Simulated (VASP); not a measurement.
Here is a VASP 6.6.1 calculation.

INCAR

```
SYSTEM = Se
PREC = Accurate
ENCUT = 600
EDIFF = 1E-6
ISMEAR = 0
SIGMA = 0.01
LREAL = .False.
LASPH = .True.
NELM = 100
ALGO = Normal
ISIF = 3
LWAVE = .False.
LCHARG = .False.
GGA = PE
IBRION = 2
NSW = 70
EDIFFG = -0.008
PSTRESS = 100.0
```

The input KPOINTS:

```
Automatic mesh
0
Gamma
  12 12 8
  0 0 0
```

File POSCAR:

```
Se
1.0
    3.8136299351      0.0000000000      0.0000000000
   -1.9068149675      3.3027004044      0.0000000000
    0.0000000000      0.0000000000      5.0100038417
Se
3
Direct
    0.2591868532      0.0000000000      0.3333333333
    0.0000000000      0.2591868532      0.6666666667
    0.7408131468      0.7408131468      0.0000000000
```

Potentials or basis: VASP PAW PBE potentials, release 64 (Se).

Run with:

```sh
$ cat potpaw_PBE.64/Se/POTCAR > POTCAR
$ mpirun -np 1 vasp_std > vasp.out
```

(1) What does it give for the relaxed cell?

(2) What does it give for the relaxed volume?

## Answers

(1) a = 3.748 Å, b = 3.748 Å, c = 5.156 Å, α = 90.00°, β = 90.00°, γ = 120.00°.

(2) 20.91 Å³/atom.

Caveat: the cell is relaxed towards a set pressure, so the run minimises the enthalpy, not the energy.

Run time: the PBE cell relaxation behind this (3 atoms in its input) took 3.8 min (wall time) on one MPI rank of AMD EPYC 9R45 (Zen 5). The host was shared with other jobs.
